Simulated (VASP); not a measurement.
# CoH4 (P-43m) in VASP: notebook

CoH4 is run at these levels: PBE; tasks: relaxation of cell and atoms, single point.

All numbers are computed with VASP 6.6.1; they aren't measurements. Logs are shortened: lines on timing, memory, paths and dates and some standing lists are left out, and cuts for length are marked.

## (1) The cell of the first run

It takes space group P-43m (No. 215, cubic). Conventional cell: a = 3.706 Å, b = 3.706 Å, c = 3.706 Å, α = 90.00°, β = 90.00°, γ = 90.00°. Co (site symmetry -43m) has 4 H at 1.56 Å within 2.1 Å. H (site symmetry 3m) has 1 Co at 1.56 Å within 2.1 Å.

The cell was generated, and may not be a known phase.

## (2) Relaxation of cell and atoms, PBE, collinear spin, ferromagnetic start

Input file INCAR:

```
SYSTEM = CoH4
PREC = Accurate
ENCUT = 600
EDIFF = 1E-6
ISMEAR = 0
SIGMA = 0.1
LREAL = .False.
LASPH = .True.
NELM = 150
ALGO = Normal
ISIF = 3
LWAVE = .False.
LCHARG = .False.
ISPIN = 2
MAGMOM = 3 0 0 0 0
LORBIT = 11
LMAXMIX = 4
GGA = PE
IBRION = 2
NSW = 90
EDIFFG = -0.04
```

Input file KPOINTS:

```
regular mesh
0
Gamma
  6 6 6
  0 0 0
```

Input file POSCAR:

```
CoH4
1.0
    3.7058069200      0.0000000000      0.0000000000
    0.0000000000      3.7058069200      0.0000000000
    0.0000000000      0.0000000000      3.7058069200
Co H
1 4
Direct
    0.0000000000      0.0000000000      0.0000000000
    0.2437810800      0.7562189200      0.7562189200
    0.7562189200      0.2437810800      0.7562189200
    0.7562189200      0.7562189200      0.2437810800
    0.2437810800      0.2437810800      0.2437810800
```

Potentials or basis: VASP PAW PBE potentials, release 64 (Co, H).

Launch:

```
cat potpaw_PBE.64/Co/POTCAR potpaw_PBE.64/H/POTCAR > POTCAR
mpirun -np 1 vasp_std > vasp.out
```

OUTCAR:

```text
SYSTEM = CoH4
   PREC = Accurate
   ENCUT = 600
   EDIFF = 1E-6
   ISMEAR = 0
   LREAL = .False.
   LASPH = .True.
   NELM = 150
   ISIF = 3
   ISPIN = 2
   LORBIT = 11
   GGA = PE
   IBRION = 2
   NSW = 90
   EDIFFG = -0.04

 ion  position               nearest neighbor table
   1  0.000  0.000  0.000-   2 1.56   3 1.56   4 1.56   5 1.56
   2  0.244  0.756  0.756-   1 1.56
   3  0.756  0.244  0.756-   1 1.56
   4  0.756  0.756  0.244-   1 1.56
   5  0.244  0.244  0.244-   1 1.56

  LATTYP: Found a simple cubic cell.
 ALAT       =     3.7058069200

  Lattice vectors:

 A1 = (   3.7058069200,   0.0000000000,   0.0000000000)
 A2 = (   0.0000000000,   3.7058069200,   0.0000000000)
 A3 = (   0.0000000000,   0.0000000000,   3.7058069200)

Analysis of symmetry for initial positions (statically):
=====================================================================
 Subroutine PRICEL returns:
 Original cell was already a primitive cell.

 Routine SETGRP: Setting up the symmetry group for a
 simple cubic supercell.

 Subroutine GETGRP returns: Found 24 space group operations
 (whereof 24 operations were pure point group operations)
 out of a pool of 48 trial point group operations.

The static configuration has the point symmetry T_d .

Analysis of symmetry for dynamics (positions and initial velocities):
=====================================================================
 Subroutine PRICEL returns:
 Original cell was already a primitive cell.

 Routine SETGRP: Setting up the symmetry group for a
 simple cubic supercell.

 Subroutine GETGRP returns: Found 24 space group operations
 (whereof 24 operations were pure point group operations)
 out of a pool of 48 trial point group operations.

The dynamic configuration has the point symmetry T_d .

Analysis of structural, dynamic, and magnetic symmetry:
=====================================================================
 Subroutine PRICEL returns:
 Original cell was already a primitive cell.

 Routine SETGRP: Setting up the symmetry group for a
 simple cubic supercell.

 Subroutine GETGRP returns: Found 24 space group operations
 (whereof 24 operations were pure point group operations)
 out of a pool of 48 trial point group operations.

The overall configuration has the point symmetry T_d .

 Subroutine INISYM returns: Found 24 space group operations
 (whereof 24 operations are pure point group operations),
 and found     1 'primitive' translations

----------------------------------------------------------------------------------------

                                     Primitive cell

  volume of cell :      50.8919

  direct lattice vectors                    reciprocal lattice vectors
     3.705806920  0.000000000  0.000000000     0.269846763  0.000000000  0.000000000
     0.000000000  3.705806920  0.000000000     0.000000000  0.269846763  0.000000000
     0.000000000  0.000000000  3.705806920     0.000000000  0.000000000  0.269846763

  length of vectors
     3.705806920  3.705806920  3.705806920     0.269846763  0.269846763  0.269846763

  position of ions in fractional coordinates (direct lattice)
     0.000000000  0.000000000  0.000000000
     0.243781080  0.756218920  0.756218920
     0.756218920  0.243781080  0.756218920
     0.756218920  0.756218920  0.243781080
     0.243781080  0.243781080  0.243781080

  ion indices of the primitive-cell ions
   primitive index   ion index
                 1           1
                 2           2
                 3           3
                 4           4
                 5           5

----------------------------------------------------------------------------------------

 KPOINTS: regular mesh

Automatic generation of k-mesh.
 Grid dimensions read from file:
 generate k-points for:    6    6    6

 Generating k-lattice:

  Cartesian coordinates                     Fractional coordinates (reciprocal lattice)
     0.044974460  0.000000000  0.000000000     0.166666667  0.000000000  0.000000000
     0.000000000  0.044974460  0.000000000     0.000000000  0.166666667  0.000000000
     0.000000000  0.000000000  0.044974460     0.000000000  0.000000000  0.166666667

  Length of vectors
     0.044974460  0.044974460  0.044974460

  Shift w.r.t. Gamma in fractional coordinates (k-lattice)
     0.000000000  0.000000000  0.000000000

 Subroutine IBZKPT returns following result:
 ===========================================

 Found     20 irreducible k-points:

 Following reciprocal coordinates:
            Coordinates               Weight
  0.000000  0.000000  0.000000      1.000000
  0.166667  0.000000  0.000000      6.000000
  0.333333  0.000000  0.000000      6.000000
  0.500000  0.000000  0.000000      3.000000
  0.166667  0.166667  0.000000     12.000000
  0.333333  0.166667  0.000000     24.000000
[... 12 lines left out ...]
  0.500000  0.500000  0.333333      6.000000
  0.500000  0.500000  0.500000      1.000000
   k-points           NKPTS =     20   k-points in BZ     NKDIM =     20   number of bands    NBANDS=     12
   number of dos      NEDOS =    301   number of ions     NIONS =      5
   total plane-waves  NPLWV =  27000
   dimension x,y,z NGX =    30 NGY =   30 NGZ =   30
   dimension x,y,z NGXF=    60 NGYF=   60 NGZF=   60
   ions per type =               1   4
   NGX,Y,Z   is equivalent  to a cutoff of  13.46, 13.46, 13.46 a.u.
   NGXF,Y,Z  is equivalent  to a cutoff of  26.92, 26.92, 26.92 a.u.
 SYSTEM =  CoH4
   PREC   = accura    normal or accurate (medium, high low for compatibility)
   ISTART =      0    job   : 0-new  1-cont  2-samecut
   ICHARG =      2    charge: 1-file 2-atom 10-const
   ISPIN  =      2    spin polarized calculation?
   LNONCOLLINEAR =      F non collinear calculations
   LSORBIT =      F    spin-orbit coupling
   LASPH  =      T    aspherical Exc in radial PAW
   ENCUT  =  600.0 eV  44.10 Ry    6.64 a.u.   7.40  7.40  7.40*2*pi/ulx,y,z
   NELM   =    150;   NELMIN=  2; NELMDL= -5     # of ELM steps
   EDIFF  = 0.1E-05   stopping-criterion for ELM
   LREAL  =      F    real-space projection
   EDIFFG = -.4E-01   stopping-criterion for IOM
   NSW    =     90    number of steps for IOM
   IBRION =      2    ionic relax: 0-MD 1-quasi-New 2-CG
   NFREE  =      1    steps in history (QN), initial steepest desc. (CG)
   ISIF   =      3    stress and relaxation
   ISYM   =      2    0-nonsym 1-usesym 2-fastsym
   POTIM  = 0.5000    time-step for ionic-motion
   TEBEG  =    0.0;   TEEND  =   0.0 temperature during run
   PSTRESS=    0.0 pullay stress
   NELECT =      13.0000    total number of electrons
   NUPDOWN=      -1.0000    fix difference up-down
   EMIN   =  10.00;   EMAX   =-10.00  energy-range for DOS
   EFERMI =   0.00;   METHOD = LEGACY
   ISMEAR =     0;   SIGMA  =   0.10  broadening in eV -4-tet -1-fermi 0-gaus
   EFERMI_NEDOS =   21; number of points for ismear=-14 and -15
   IALGO  =     38    algorithm
   IMIX   =      4    mixing-type and parameters
     AMIX     =   0.40;   BMIX     =  1.00
     AMIX_MAG =   1.60;   BMIX_MAG =  1.00
  volume/ion in A,a.u.               =      10.18        68.69
  Fermi-wavevector in a.u.,A,eV,Ry     =   1.038739  1.962932 14.680400  1.078979
  Thomas-Fermi vector in A             =   2.173237
   LORBIT       =     11    0 simple, 1 ext, 2 COOP (PROOUT), +10 PAW based schemes
   GGA     = PE    functional components
   LHFCALC =     F    Hartree Fock is set to
   AEXX    =    0.0000 exact exchange contribution
   IVDW    =     0    specifies the selected vdW correction
   LEPSILON=     F    determine dielectric tensor
   LRPA    =     F    only Hartree local field effects (RPA)
 conjugate gradient relaxation of ions
 spin polarized calculation
 Gauss-broadening in eV      SIGMA  =   0.10
  energy-cutoff  :      600.00
  volume of cell :       50.89
 maximum number of plane-waves:      1743
 NGX is ok and might be reduce to    30

--------------------------------------- Ionic step        1  -------------------------------------------

 number of electron      12.9999992 magnetization       0.0014545

 number of electron      12.9999992 magnetization      -0.0000955

 Free energy of the ion-electron system (eV)
  ---------------------------------------------------
  ext. energy  EPLUGINS =         0.00000000
  ---------------------------------------------------
  free energy    TOTEN  =       -16.26861256 eV

  energy without entropy =      -16.25845661  energy(sigma->0) =      -16.26353459

 E-fermi :  -0.5469     XC(G=0):  -8.1554

 val. band max:       -0.6566005999   @ k =   0.3333   0.1667   0.0000
 cond. band min:      -0.5101157345   @ k =   0.5000   0.5000   0.1667
 fundamental gap:      0.1464848654
 Fermi energy:        -0.5468836632
[... 1932 lines left out ...]
 k-point    20 :       0.5000    0.5000    0.5000
  band No.  band energies     occupation
      1       3.6851      1.00000
      2       3.6851      1.00000
      3       3.6851      1.00000
      4       3.9002      1.00000
      5      11.2619      1.00000
      6      11.2619      1.00000
      7      14.5037      0.00000
      8      14.5037      0.00000
      9      14.5037      0.00000
     10      19.1208      0.00000
     11      19.1208      0.00000
     12      19.1208      0.00000

[... ionic steps 4 to 20 ...]

--------------------------------------- Ionic step       21  -------------------------------------------

 number of electron      13.0000001 magnetization      -0.0000021

 number of electron      13.0000001 magnetization       0.0000021
[... 79 lines left out ...]
 number of electron      13.0000003 magnetization      -0.0000052

 number of electron      13.0000003 magnetization       0.0000078

 Free energy of the ion-electron system (eV)
  ---------------------------------------------------
  ext. energy  EPLUGINS =         0.00000000
  ---------------------------------------------------
  free energy    TOTEN  =       -17.39828514 eV

  energy without entropy =      -17.38936138  energy(sigma->0) =      -17.39382326

 E-fermi :   4.4644     XC(G=0): -11.2824

 val. band max:        4.4349639905   @ k =   0.3333   0.1667   0.0000
 cond. band min:       4.6473035548   @ k =   0.3333   0.1667   0.1667
 fundamental gap:      0.2123395644
 Fermi energy:         4.4643704847
[... 635 lines left out ...]
  FREE ENERGIE OF THE ION-ELECTRON SYSTEM (eV)
  ---------------------------------------------------
  free  energy   TOTEN  =       -17.3982851393 eV

  energy  without entropy=      -17.3893613811  energy(sigma->0) =      -17.39382326

 reached required accuracy - stopping structural energy minimisation

 total charge

# of ion       s       p       d       tot
------------------------------------------
    1        0.521   0.507   7.480   8.508
    2        0.492   0.025   0.000   0.518
    3        0.492   0.025   0.000   0.518
    4        0.492   0.025   0.000   0.518
    5        0.492   0.025   0.000   0.518
--------------------------------------------------
tot          2.491   0.607   7.480  10.579

 magnetization (x)

# of ion       s       p       d       tot
------------------------------------------
    1       -0.000  -0.000  -0.000  -0.000
    2        0.000  -0.000   0.000   0.000
    3        0.000  -0.000   0.000   0.000
    4        0.000  -0.000   0.000   0.000
    5        0.000  -0.000   0.000   0.000
--------------------------------------------------
tot         -0.000  -0.000  -0.000  -0.000
```

Wall time 9.4 min (1 thread of Intel Xeon 8481C, shared host); peak memory 0.22 GiB.

What came out:

| Item | Value |
| --- | --- |
| Free energy | -17.3983 eV |
| Relaxed volume | 5.21 Å³/atom |
| Relaxed cell | a = 2.964 Å, b = 2.964 Å, c = 2.964 Å, α = 90.00°, β = 90.00°, γ = 90.00° |
| Space group after relaxing (to 0.1 Å) | P-43m (No. 215) |
| Pressure after relaxing | 0.2 GPa |
| Largest force after relaxing | 0.019 eV/Å |
| Net moment | 0.00 μB per cell |
| Valence electrons inside the program's atomic spheres | Co 8.51; H 0.52 |

Forces on the atoms (eV/Å):
```
Co   0.000  0.000  0.000
H    0.011 -0.011 -0.011
H   -0.011  0.011 -0.011
H   -0.011 -0.011  0.011
H    0.011  0.011  0.011
```

Final structure:
```xyz
5
Lattice="2.9640 0.0000 0.0000 0.0000 2.9640 0.0000 0.0000 0.0000 2.9640" Properties=species:S:1:pos:R:3 pbc="T T T"
Co    0.0000    0.0000    0.0000
H     0.8641    2.0998    2.0998
H     2.0998    0.8641    2.0998
H     2.0998    2.0998    0.8641
H     0.8641    0.8641    0.8641
```

Caveat: the volume moved by over 15 % at a fixed basis, so the end points are rough; the moments typed at the start vanished in this run.

## (3) Single point, PBE

This run uses another cell than the first one, of 5.26 Å³/atom.

Input file INCAR:

```
SYSTEM = CoH4
PREC     = Accurate       ! precision mode
ENCUT    = 600            ! plane-wave cutoff, eV
EDIFF    = 1E-6           ! SCF threshold, eV
ISMEAR   = 0              ! smearing method
SIGMA    = 0.1            ! smearing width, eV
LREAL    = .False.        ! projectors in reciprocal space
LASPH    = .True.         ! aspherical terms in the spheres
NELM     = 120            ! most SCF steps
ALGO     = Normal         ! electronic algorithm
ISIF     = 2              ! what is computed and relaxed
LWAVE    = .False.        ! write WAVECAR
LCHARG   = .True.         ! write CHGCAR
GGA      = PE             ! functional
LELF     = .True.         ! ELF
LVHAR    = .True.       
NBANDS   = 14             ! bands
GGA_COMPAT= .False.
```

Input file KPOINTS:

```
regular mesh
0
Gamma
  15 15 15
  0 0 0
```

Input file POSCAR:

```
CoH4
1.0
    2.9730826251      0.0000000000      0.0000000000
    0.0000000000      2.9730826251      0.0000000000
    0.0000000000      0.0000000000      2.9730826251
Co H
1 4
Direct
    0.0000000000      0.0000000000      0.0000000000
    0.2902858080      0.7097141920      0.7097141920
    0.7097141920      0.2902858080      0.7097141920
    0.7097141920      0.7097141920      0.2902858080
    0.2902858080      0.2902858080      0.2902858080
```

Potentials or basis: VASP PAW PBE potentials, release 64 (Co, H).

Launch:

```
cat potpaw_PBE.64/Co/POTCAR potpaw_PBE.64/H/POTCAR > POTCAR
mpirun -np 1 vasp_std > vasp.out
```

Wall time 31 s (1 thread of AMD EPYC 7R13 (Zen 3), shared host); peak memory 0.15 GiB.

Results (log left out):

* Free energy: -17.3878 eV
* Pressure: -0.1 GPa
* Largest force: 0.035 eV/Å
* Band gap on the k mesh: zero (an odd number of electrons rules out a gap without spin polarisation)

Forces on the atoms (eV/Å):
```
Co   0.000  0.000  0.000
H    0.020 -0.020 -0.020
H   -0.020  0.020 -0.020
H   -0.020 -0.020  0.020
H    0.020  0.020  0.020
```

Levels at points of the mesh, in eV from the Fermi level:
| k point | band 4 | band 5 | band 6 | band 7 | band 8 | band 9 |
| --- | --- | --- | --- | --- | --- | --- |
| (0.00, 0.00, 0.00) | -2.16 | -2.16 | -2.16 | 2.55 | 2.55 | 2.55 |

Caveat: an odd number of electrons without spin polarisation forces a metal; a magnetic or distorted state may lie lower; the run has no spin polarisation. Spin polarisation is off, so any magnetic state and its effect on volume and gap are missing.

The gap in the log of VASP goes by the Fermi energy; the results here count the filled bands.